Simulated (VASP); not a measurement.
Set up this calculation in VASP 6.6.1, as the native input.

- Task: electric field gradients
- Functional: PBE
- Potentials or basis: VASP PAW PBE potentials, release 64 (Al)
- Cutoff: 400 eV
- k mesh: 14 × 14 × 14
- Occupations: fermi-dirac, width 0.05 eV
- Spin: no spin polarisation
- Dipole correction: no
- Further INCAR settings: ALGO = Normal; EDIFF = 1e-08; NBANDS = 8

The structure of Al lies in POSCAR:

```
Al
1.0
    0.0000000000      2.0442198000      2.0239800000
    2.0442198000      0.0000000000      2.0239800000
    2.0442198000      2.0442198000      0.0000000000
Al
1
Direct
    0.0000000000      0.0000000000      0.0000000000
```

This cell differs from its parent crystal: equal xx and yy strain of +1 %.

The input as run:

INCAR

```
SYSTEM = Al
  ALGO = Normal
  EDIFF = 1E-8
  ENCUT = 400
  GGA = PE
  GGA_COMPAT = .FALSE.
  ISIF = 2
  ISMEAR = -1
  LASPH = .TRUE.
  LCHARG = .FALSE.
  LEFG = .TRUE.
  LREAL = .FALSE.
  LWAVE = .FALSE.
  NBANDS = 8
  NELM = 120
  PREC = Accurate
  SIGMA = 0.05
```

KPOINTS

```
k-points
0
G
  14 14 14
  0 0 0
```

Potentials or basis: VASP PAW PBE potentials, release 64 (Al).

The run is started by

```bash
$ cat potpaw_PBE.64/Al/POTCAR > POTCAR
$ mpirun -np 1 vasp_std > vasp.out
```

It gave:

```yaml
Pressure: -2.1 GPa
Band_gap_on_the_k_mesh: zero (an odd number of electrons rules out a gap without spin polarisation)
Largest_electric_field_gradient_by_atom: Al -0.4 V/Å²
```

Caveat: the cell differs from its parent crystal (equal xx and yy strain of +1 %); without QUAD_EFG the Cq values of the log hold for a quadrupole moment of 1 mb, not for the nuclei.

Run time: 19 s on 1 thread of Intel(R) Xeon(R) Platinum 8259CL CPU @ 2.50GHz (Skylake/Cascade Lake), on a shared host, peak memory 0.13 GiB.
